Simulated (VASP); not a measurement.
Set up this calculation in VASP 6.6.1, as the native input.

| Item | Value |
| --- | --- |
| Task | single point |
| Functional | BLYP |
| Potentials or basis | VASP PAW PBE potentials, release 64 (Pd) |
| Cutoff | 520 eV |
| k mesh | 18 × 18 × 13 |
| Occupations | fermi-dirac, width 0.05 eV |
| Spin | collinear spin |
| Starting moments | [0.5, -0.5] μB |
| Dipole correction | no |
| Further INCAR settings | ALGO = Normal; EDIFF = 1e-06; NBANDS = 21 |

The structure of Pd lies in POSCAR:

```
Pd
1.0
    2.8477610810      0.0000000000      0.0000000000
    0.0000000000      2.8477610810      0.0000000000
    0.0000000000      0.0000000000      4.0299217005
Pd
2
Direct
    1.0000000000      0.0000000000      0.0000000000
    0.5000000000      0.5000000000      0.5000000000
```

The input as run:

INCAR

```
SYSTEM = Pd
AGGAC = 1.0 ; AGGAX = 1.0
ALDAC = 0.0 ; ALDAX = 1.0
ALGO = Normal ; EDIFF = 1E-6
ENCUT = 520 ; GGA = B5
ISIF = 2 ; ISMEAR = -1
ISPIN = 2 ; LASPH = .True.
LCHARG = .True. ; LELF = .True.
LMAXMIX = 4 ; LORBIT = 11
LREAL = .False. ; LVHAR = .True.
LWAVE = .False. ; MAGMOM = 0.5 -0.5
NBANDS = 21 ; NELM = 150
PREC = Accurate ; SIGMA = 0.05
```

KPOINTS

```
k-points
0
Gamma
  18 18 13
  0 0 0
```

Potentials or basis: VASP PAW PBE potentials, release 64 (Pd).

The run is started by

```console
$ cat potpaw_PBE.64/Pd/POTCAR > POTCAR
$ mpirun -np 1 vasp_std > vasp.out
```

Results of the run:

* Pressure: 0.2 GPa
* Band gap on the k mesh: zero (filled and empty bands overlap)
* Net moment: 0.00 μB per cell
* Valence electrons inside the program's atomic spheres: Pd 9.29

Caveat: the PAW data sets were made with another functional, which shifts forces and pressure a little.

Run time: 9 min on 1 thread of Intel Xeon 8259CL, on a shared host, peak memory 0.44 GiB.
